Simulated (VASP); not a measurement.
# YHg2 (P6/mmm) in VASP: single point with LDA

Aim: the single point of YHg2 with LDA.

Everything below comes from runs of VASP 6.6.1. Logs are shortened: lines on timing, memory, paths and dates and some standing lists are left out, and cuts for length are marked.

## (1) The cell of the first run

It takes space group P6/mmm (No. 191, hexagonal). Conventional cell: a = 4.771 Å, b = 4.771 Å, c = 3.536 Å, α = 90.00°, β = 90.00°, γ = 120.00°. Y (site symmetry 6/mmm) has 12 Hg at 3.27 Å and 2 Y at 3.54 Å within 4.3 Å. Within 3.6 Å of Hg (site symmetry -6m2) lie 5 Hg at 2.75 to 3.54 Å and 6 Y at 3.27 Å.

## (2) Single point, LDA

POSCAR

```
YHg2
1.0
    4.7710000000      0.0000000000      0.0000000000
   -2.3855000000      4.1318072015      0.0000000000
    0.0000000000      0.0000000000      3.5360000000
Y Hg
1 2
Direct
    0.0000000000      0.0000000000      0.0000000000
    0.3333333333      0.6666666667      0.5000000000
    0.6666666667      0.3333333333      0.5000000000
```

INCAR.step1

```
PREC = Accurate
ENCUT = 400
EDIFF = 1E-6
ISMEAR = -1
SIGMA = 0.1
LREAL = False
LASPH = True
NELM = 120
ALGO = Normal
ISIF = 2
LWAVE = False
LCHARG = True
LMAXMIX = 4
NBANDS = 24
GGA_COMPAT = False
NEDOS = 2001
LORBIT = 11
```

KPOINTS.step1

```
Automatic mesh
0
Gamma
  3 3 3
```

INCAR.step2

```
PREC = Accurate
ENCUT = 400
EDIFF = 1E-6
ISMEAR = -5
SIGMA = 0.1
LREAL = False
LASPH = True
NELM = 120
ALGO = Normal
ISIF = 2
LWAVE = False
LCHARG = False
LMAXMIX = 4
LORBIT = 11
NEDOS = 1001
ICHARG = 11
GGA_COMPAT = False
```

KPOINTS.step2

```
Automatic mesh
0
Gamma
  5 5 5
```

Potentials or basis: VASP PAW LDA potentials, release 64 (Y_sv, Hg).

Command:

```bash
> cat potpaw_LDA.64/Y_sv/POTCAR potpaw_LDA.64/Hg/POTCAR > POTCAR
> cp INCAR.step1 INCAR
> cp KPOINTS.step1 KPOINTS
> mpirun -np 1 vasp_std > vasp.out
> cp INCAR.step2 INCAR
> cp KPOINTS.step2 KPOINTS
> mpirun -np 1 vasp_std > vasp.out
```

OUTCAR:

```text
PREC = Accurate
   ENCUT = 400
   EDIFF = 1E-6
   ISMEAR = -5
   LREAL = False
   LASPH = True
   NELM = 120
   ISIF = 2
   LORBIT = 11
   ICHARG = 11

 ion  position               nearest neighbor table
   1  0.000  0.000  0.000-   2 3.27   3 3.27   2 3.27   3 3.27   3 3.27   3 3.27   2 3.27   2 3.27
                             3 3.27   3 3.27   2 3.27   2 3.27
   2  0.333  0.667  0.500-   3 2.75   3 2.75   3 2.75   1 3.27   1 3.27   1 3.27   1 3.27   1 3.27
                             1 3.27
   3  0.667  0.333  0.500-   2 2.75   2 2.75   2 2.75   1 3.27   1 3.27   1 3.27   1 3.27   1 3.27
                             1 3.27

  LATTYP: Found a hexagonal cell.
 ALAT       =     4.7710000000
 C/A-ratio  =     0.7411444142

  Lattice vectors:

 A1 = (   4.7710000000,   0.0000000000,   0.0000000000)
 A2 = (  -2.3855000000,   4.1318072015,   0.0000000000)
 A3 = (   0.0000000000,   0.0000000000,   3.5360000000)

Analysis of symmetry for initial positions (statically):
=====================================================================
 Subroutine PRICEL returns:
 Original cell was already a primitive cell.

 Routine SETGRP: Setting up the symmetry group for a
 hexagonal supercell.

 Subroutine GETGRP returns: Found 24 space group operations
 (whereof 24 operations were pure point group operations)
 out of a pool of 24 trial point group operations.

The static configuration has the point symmetry D_6h.

Analysis of symmetry for dynamics (positions and initial velocities):
=====================================================================
 Subroutine PRICEL returns:
 Original cell was already a primitive cell.

 Routine SETGRP: Setting up the symmetry group for a
 hexagonal supercell.

 Subroutine GETGRP returns: Found 24 space group operations
 (whereof 24 operations were pure point group operations)
 out of a pool of 24 trial point group operations.

The dynamic configuration has the point symmetry D_6h.

 Subroutine INISYM returns: Found 24 space group operations
 (whereof 24 operations are pure point group operations),
 and found     1 'primitive' translations

----------------------------------------------------------------------------------------

                                     Primitive cell

  volume of cell :      69.7046

  direct lattice vectors                    reciprocal lattice vectors
     4.771000000  0.000000000  0.000000000     0.209599665  0.121012423  0.000000000
    -2.385500000  4.131807202  0.000000000     0.000000000  0.242024846  0.000000000
     0.000000000  0.000000000  3.536000000     0.000000000  0.000000000  0.282805430

  length of vectors
     4.771000000  4.771000000  3.536000000     0.242024846  0.242024846  0.282805430

  position of ions in fractional coordinates (direct lattice)
     0.000000000  0.000000000  0.000000000
     0.333333333  0.666666667  0.500000000
     0.666666667  0.333333333  0.500000000

  ion indices of the primitive-cell ions
   primitive index   ion index
                 1           1
                 2           2
                 3           3

----------------------------------------------------------------------------------------

 KPOINTS: Automatic mesh

Automatic generation of k-mesh.
 Grid dimensions read from file:
 generate k-points for:    5    5    5

 Generating k-lattice:

  Cartesian coordinates                     Fractional coordinates (reciprocal lattice)
     0.041919933  0.024202485  0.000000000     0.200000000  0.000000000  0.000000000
     0.000000000  0.048404969  0.000000000     0.000000000  0.200000000  0.000000000
     0.000000000  0.000000000  0.056561086     0.000000000  0.000000000  0.200000000

  Length of vectors
     0.048404969  0.048404969  0.056561086

  Shift w.r.t. Gamma in fractional coordinates (k-lattice)
     0.000000000  0.000000000  0.000000000

 TETIRR: Found    125 inequivalent tetrahedra from      750

 Subroutine IBZKPT returns following result:
 ===========================================

 Found     15 irreducible k-points:

 Following reciprocal coordinates:
            Coordinates               Weight
  0.000000  0.000000  0.000000      1.000000
  0.200000 -0.000000  0.000000      6.000000
  0.400000 -0.000000  0.000000      6.000000
  0.200000  0.200000  0.000000      6.000000
  0.400000  0.200000  0.000000      6.000000
  0.000000  0.000000  0.200000      2.000000
  0.200000 -0.000000  0.200000     12.000000
  0.400000 -0.000000  0.200000     12.000000
  0.200000  0.200000  0.200000     12.000000
  0.400000  0.200000  0.200000     12.000000
  0.000000  0.000000  0.400000      2.000000
  0.200000 -0.000000  0.400000     12.000000
  0.400000 -0.000000  0.400000     12.000000
  0.200000  0.200000  0.400000     12.000000
  0.400000  0.200000  0.400000     12.000000
   k-points           NKPTS =     15   k-points in BZ     NKDIM =     15   number of bands    NBANDS=     21
   number of dos      NEDOS =   1001   number of ions     NIONS =      3
   total plane-waves  NPLWV =  24576
   dimension x,y,z NGX =    32 NGY =   32 NGZ =   24
   dimension x,y,z NGXF=    64 NGYF=   64 NGZF=   48
   ions per type =               1   2
   NGX,Y,Z   is equivalent  to a cutoff of  11.15, 11.15, 11.28 a.u.
   NGXF,Y,Z  is equivalent  to a cutoff of  22.30, 22.30, 22.57 a.u.
 SYSTEM =  unknown system
   PREC   = accura    normal or accurate (medium, high low for compatibility)
   ISTART =      0    job   : 0-new  1-cont  2-samecut
   ICHARG =     11    charge: 1-file 2-atom 10-const
   ISPIN  =      1    spin polarized calculation?
   LNONCOLLINEAR =      F non collinear calculations
   LSORBIT =      F    spin-orbit coupling
   LASPH  =      T    aspherical Exc in radial PAW
   ENCUT  =  400.0 eV  29.40 Ry    5.42 a.u.   7.78  7.78  5.77*2*pi/ulx,y,z
   NELM   =    120;   NELMIN=  2; NELMDL=  0     # of ELM steps
   EDIFF  = 0.1E-05   stopping-criterion for ELM
   LREAL  =      F    real-space projection
   EDIFFG = 0.1E-04   stopping-criterion for IOM
   NSW    =      0    number of steps for IOM
   IBRION =     -1    ionic relax: 0-MD 1-quasi-New 2-CG
   NFREE  =      0    steps in history (QN), initial steepest desc. (CG)
   ISIF   =      2    stress and relaxation
   ISYM   =      2    0-nonsym 1-usesym 2-fastsym
   POTIM  = 0.5000    time-step for ionic-motion
   TEBEG  =    0.0;   TEEND  =   0.0 temperature during run
   PSTRESS=    0.0 pullay stress
   NELECT =      35.0000    total number of electrons
   NUPDOWN=      -1.0000    fix difference up-down
   EMIN   =  10.00;   EMAX   =-10.00  energy-range for DOS
   EFERMI =   0.00;   METHOD = LEGACY
   ISMEAR =    -5;   SIGMA  =   0.10  broadening in eV -4-tet -1-fermi 0-gaus
   EFERMI_NEDOS =   21; number of points for ismear=-14 and -15
   IALGO  =     38    algorithm
   IMIX   =      4    mixing-type and parameters
     AMIX     =   0.40;   BMIX     =  1.00
     AMIX_MAG =   1.60;   BMIX_MAG =  1.00
  volume/ion in A,a.u.               =      23.23       156.80
  Fermi-wavevector in a.u.,A,eV,Ry     =   1.301199  2.458909 23.036268  1.693118
  Thomas-Fermi vector in A             =   2.432348
   LORBIT       =     11    0 simple, 1 ext, 2 COOP (PROOUT), +10 PAW based schemes
   GGA     = CA    functional components
   LHFCALC =     F    Hartree Fock is set to
   AEXX    =    0.0000 exact exchange contribution
   IVDW    =     0    specifies the selected vdW correction
   LEPSILON=     F    determine dielectric tensor
   LRPA    =     F    only Hartree local field effects (RPA)
 non-spin polarized calculation
 Fermi weights with tetrahedron method with Bloechl corrections
  energy-cutoff  :      400.00
  volume of cell :       69.70
 maximum number of plane-waves:      1283
 NGX is ok and might be reduce to    32

 number of electron      35.0000002 magnetization

 Free energy of the ion-electron system (eV)
  ---------------------------------------------------
  ext. energy  EPLUGINS =         0.00000000
  ---------------------------------------------------
  free energy    TOTEN  =       -10.59893502 eV

  energy without entropy =      -10.59893502  energy(sigma->0) =      -10.59893502

 E-fermi :   4.0243     XC(G=0): -11.2079

 val. band max:        3.9459262885   @ k =   0.0000   0.0000   0.0000
 cond. band min:       4.0850530047   @ k =   0.4000  -0.0000   0.4000
 fundamental gap:      0.1391267161
 Fermi energy:         4.0242570986

 k-point     1 :       0.0000    0.0000    0.0000
  band No.  band energies     occupation
      1     -38.9818      2.00000
      2     -19.1221      2.00000
      3     -19.1221      2.00000
      4     -18.8751      2.00000
      5      -5.3804      2.00000
      6      -4.2177      2.00000
[... 13 lines left out ...]
     20       7.2318      0.00000
     21       7.2318      0.00000

 k-point     2 :       0.2000   -0.0000    0.0000
  band No.  band energies     occupation
      1     -38.9815      2.00000
      2     -19.1336      2.00000
      3     -19.1236      2.00000
      4     -18.8754      2.00000
      5      -5.0306      2.00000
      6      -4.3153      2.00000
[... 13 lines left out ...]
     20       6.6252      0.00000
     21       7.0000      0.00000

 k-point     3 :       0.4000   -0.0000    0.0000
  band No.  band energies     occupation
      1     -38.9808      2.00000
      2     -19.1518      2.00000
      3     -19.1259      2.00000
      4     -18.8758      2.00000
      5      -4.7773      2.00000
      6      -4.4878      2.00000
[... 13 lines left out ...]
     20       6.1228      0.00000
     21       6.2374      0.00000
[... 241 lines left out ...]
 k-point    14 :       0.2000    0.2000    0.4000
  band No.  band energies     occupation
      1     -38.9570      2.00000
      2     -19.1987      2.00000
      3     -19.1006      2.00000
      4     -19.0926      2.00000
      5      -4.7896      2.00000
      6      -4.3854      2.00000
[... 13 lines left out ...]
     20       6.5467      0.00000
     21       6.7826      0.00000

 k-point    15 :       0.4000    0.2000    0.4000
  band No.  band energies     occupation
      1     -38.9568      2.00000
      2     -19.1960      2.00000
      3     -19.1048      2.00000
      4     -19.0968      2.00000
      5      -4.7866      2.00000
      6      -4.3845      2.00000
[... 13 lines left out ...]
     20       6.7587      0.00000
     21       7.1326      0.00000

------------------------ aborting loop because EDIFF is reached ----------------------------------------

  FORCE on cell =-STRESS in cart. coord.  units (eV):
  Direction    XX          YY          ZZ          XY          YZ          ZX
  --------------------------------------------------------------------------------------
  -------------------------------------------------------------------------------------
  Total       -0.2612301     -0.2612301     -1.0877323      0.0000000     -0.0000000      0.0000000
  in kB       -6.0044341     -6.0044341    -25.0017773      0.0000000     -0.0000000      0.0000000
  external PRESSURE =     -12.3368818 kB  Pullay stress =       0.0000000 kB

 VOLUME and BASIS-vectors are now :
 -----------------------------------------------------------------------------
  energy-cutoff  :      400.00
  volume of cell :       69.70
      direct lattice vectors                 reciprocal lattice vectors
     4.771000000  0.000000000  0.000000000     0.209599665  0.121012423  0.000000000
    -2.385500000  4.131807202  0.000000000     0.000000000  0.242024846  0.000000000
     0.000000000  0.000000000  3.536000000     0.000000000  0.000000000  0.282805430

 POSITION                                       TOTAL-FORCE (eV/Angst)
 -----------------------------------------------------------------------------------
      0.00000      0.00000      0.00000        -0.000000      0.000000     -0.000000
     -0.00000      2.75454      1.76800         0.000000     -0.000000      0.000000
      2.38550      1.37727      1.76800        -0.000000      0.000000     -0.000000
 -----------------------------------------------------------------------------------
    total drift:                               -0.000000      0.000000      0.000000

  FREE ENERGIE OF THE ION-ELECTRON SYSTEM (eV)
  ---------------------------------------------------
  free  energy   TOTEN  =       -10.5989350220 eV

  energy  without entropy=      -10.5989350220  energy(sigma->0) =      -10.59893502

 total charge

# of ion       s       p       d       f       tot
--------------------------------------------------
    1        2.181   6.287   0.882   0.024   9.375
    2        0.845   0.558   9.242   0.000  10.645
    3        0.845   0.558   9.242   0.000  10.645
--------------------------------------------------
tot          3.871   7.404  19.365   0.024  30.664
```

It took 19 s on 1 thread of Intel Xeon (Emerald Rapids), shared host; peak memory 0.15 GiB.

Results:

```yaml
Valence_electrons_inside_the_program's_atomic_spheres: Y 9.38; Hg 10.64
```

Levels at points of the mesh, in eV from the Fermi level:
| k point | band 13 | band 14 | band 15 | band 16 | band 17 | band 18 | band 19 | band 20 | band 21 |
| --- | --- | --- | --- | --- | --- | --- | --- | --- | --- |
| (0.00, 0.00, 0.00) | -7.35 | -6.92 | -6.92 | -0.91 | -0.91 | -0.08 | 0.60 | 3.21 | 3.21 |

Caveat: the k points lie up to 0.59 Å⁻¹ apart; spin-orbit coupling is left out, which moves the levels of the heavy elements.
